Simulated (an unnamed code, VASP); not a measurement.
CaF2, level by level in two programs

```
CELL_PARAMETERS angstrom
0.00000 2.67525 2.67525
2.67525 0.00000 2.67525
2.67525 2.67525 0.00000
ATOMIC_POSITIONS crystal
Ca 0.00000 0.00000 0.00000
F 0.75000 0.75000 0.75000
F 0.25000 0.25000 0.25000
```

Single points on this cell with VASP 6.6.1 and the unnamed code. Each row is one pair of runs. Alike in all rows: spin: off; k mesh: 8 × 8 × 8; smearing: fermi-dirac, width 0.05 eV; VASP's potentials, cutoff: VASP PAW PBE potentials, release 64 (Ca_sv, F), 600 eV; the unnamed code's potentials, cutoff: unnamed-code PAW, 420 eV.

```csv
level,"gap on the k mesh at the Fermi level (eV), VASP","gap on the k mesh at the Fermi level (eV), the unnamed code","least direct gap on the mesh (eV), VASP","least direct gap on the mesh (eV), the unnamed code","pressure (GPa), VASP","pressure (GPa), the unnamed code"
PBE+D4,?,7.68,?,7.94,?,6.9
BLYP,7.79,7.79,8.05,8.05,11.0,10.6
SVWN5,7.28,7.30,7.55,7.57,-1.1,-1.4
```

Fill in what VASP gave in row 1.

gap on the k mesh at the Fermi level (eV): 7.66; least direct gap on the mesh (eV): 7.92; pressure (GPa): 7.3.

The unnamed code was a development build.
